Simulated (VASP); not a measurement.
Write the native input for VASP 6.6.1 that does the following.

```
Task                   : single point
Functional             : PBE
Potentials or basis    : VASP PAW PBE potentials, release 64 (B, W_sv)
Cutoff                 : 500 eV
k mesh                 : 6 × 6 × 4
Occupations            : gaussian, width 0.1 eV
Spin                   : no spin polarisation
Dipole correction      : no
Further INCAR settings : ALGO = Normal; EDIFF = 1e-06; NBANDS = 20
```

The structure of B3W lies in POSCAR:

```
B3W
1.0
    2.9186643969      0.0000000000      0.0000000000
    0.0000000000      2.9186643969      0.0000000000
    0.0000000000      0.0000000000      3.9341317289
B W
3 1
Direct
    0.5000000000      0.5000000000      0.1781138765
    0.0000000000      0.5000000000      0.4552271363
    0.5000000000      0.0000000000      0.4552271363
    0.0000000000      0.0000000000      0.9114362271
```

These files were run (other wordings do the same):

INCAR

```
ALGO = Normal ; EDIFF = 1E-6
ENCUT = 500 ; GGA = PE
GGA_COMPAT = False ; ISIF = 2
ISMEAR = 0 ; LASPH = True
LCHARG = False ; LREAL = False
LWAVE = False ; NBANDS = 20
NELM = 120 ; PREC = Accurate
SIGMA = 0.1
```

KPOINTS

```
k-points
0
Gamma
  6 6 4
```

Potentials or basis: VASP PAW PBE potentials, release 64 (B, W_sv).

Launch:

```sh
$ cat potpaw_PBE.64/B/POTCAR potpaw_PBE.64/W_sv/POTCAR > POTCAR
$ mpirun -np 1 vasp_std > vasp.out
```

It gave:

| Item | Value |
| --- | --- |
| Pressure | 1.1 GPa |
| Largest force | 0.145 eV/Å |
| Band gap on the k mesh | zero (an odd number of electrons rules out a gap without spin polarisation) |

Caveat: the k points lie up to 0.40 Å⁻¹ apart, too coarse for converged energies and pressures of a metal; spin-orbit coupling is left out, which moves the levels of the heavy elements; an odd number of electrons without spin polarisation forces a metal; a magnetic or distorted state may lie lower.

It took 12 s on 1 thread of Intel Xeon 8481C, on a shared host, peak memory 0.15 GiB.
